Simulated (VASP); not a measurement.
A run of VASP 6.6.1 is set up as follows.

The input INCAR:

```
  PREC = Accurate
  ENCUT = 520
  EDIFF = 1E-8
  ISMEAR = -1
  SIGMA = 0.01
  LREAL = Auto
  LASPH = T
  NELM = 150
  ALGO = Normal
  ISIF = 2
  LWAVE = F
  LCHARG = F
  ISPIN = 2
  MAGMOM = 1 0 0 0 0 0 0 0 0 0 0 0 0 0 0 0 0 0 0 0
  LORBIT = 11
  LMAXMIX = 4
  GGA = PE
  LEFG = T
  NBANDS = 100
```

KPOINTS

```
Automatic mesh
0
Gamma
  3 3 3
```

The input POSCAR:

```
Ba3ScTi4O12
1.0
   -4.0060000000      4.0060000000      4.0060000000
    4.0060000000     -4.0060000000      4.0060000000
    4.0060000000      4.0060000000     -4.0060000000
Sc Ba Ti O
1 3 4 12
Direct
    0.5000000000      0.5000000000      0.5000000000
    0.0000000000      0.0000000000      0.5000000000
    0.0000000000      0.5000000000      0.0000000000
    0.5000000000      0.0000000000      0.0000000000
    0.0000000000      0.0000000000      0.0000000000
    0.5000000000      0.5000000000      0.0000000000
    0.5000000000      0.0000000000      0.5000000000
    0.0000000000      0.5000000000      0.5000000000
    0.0000000000      0.2500000000      0.2500000000
    0.5000000000      0.7500000000      0.2500000000
    0.5000000000      0.2500000000      0.7500000000
    0.0000000000      0.7500000000      0.7500000000
    0.2500000000      0.0000000000      0.2500000000
    0.7500000000      0.5000000000      0.2500000000
    0.7500000000      0.0000000000      0.7500000000
    0.2500000000      0.5000000000      0.7500000000
    0.2500000000      0.2500000000      0.0000000000
    0.7500000000      0.7500000000      0.0000000000
    0.7500000000      0.2500000000      0.5000000000
    0.2500000000      0.7500000000      0.5000000000
```

Potentials or basis: VASP PAW PBE potentials, release 64 (Sc_sv, Ba_sv, Ti_sv, O).

Run with:

```console
$ cat potpaw_PBE.64/Sc_sv/POTCAR potpaw_PBE.64/Ba_sv/POTCAR potpaw_PBE.64/Ti_sv/POTCAR potpaw_PBE.64/O/POTCAR > POTCAR
$ mpirun -np 1 vasp_std > vasp.out
```

Q: Estimate the pressure.

A: -2.1 GPa.

Q: Predict the largest force.

A: 0.697 eV/Å.

Q: Predict the site moments.

A: Sc +0.27; Ba +0.00; Ti +0.01; O -0.00 μB.

Forces on the atoms (eV/Å):
```
Sc   0.000  0.000  0.000
Ba   0.000  0.000  0.000
Ba   0.000  0.000  0.000
Ba   0.000  0.000  0.000
Ti   0.000  0.000  0.000
Ti   0.000  0.000  0.000
Ti   0.000  0.000  0.000
Ti   0.000  0.000  0.000
O    0.000  0.493  0.493
O    0.000  0.493 -0.493
O    0.000 -0.493  0.493
O    0.000 -0.493 -0.493
O    0.493  0.000  0.493
O    0.493  0.000 -0.493
O   -0.493  0.000 -0.493
O   -0.493  0.000  0.493
O    0.493  0.493  0.000
O   -0.493 -0.493  0.000
O    0.493 -0.493  0.000
O   -0.493  0.493  0.000
```

Caveat: the k points lie up to 0.37 Å⁻¹ apart; without QUAD_EFG the Cq values of the log hold for a quadrupole moment of 1 mb, not for the nuclei.

Time and hardware: the VASP run behind this (20 atoms in its input) took 31 min (wall time) on one MPI rank of Intel Xeon 8481C. The host was shared, so the time is rough.
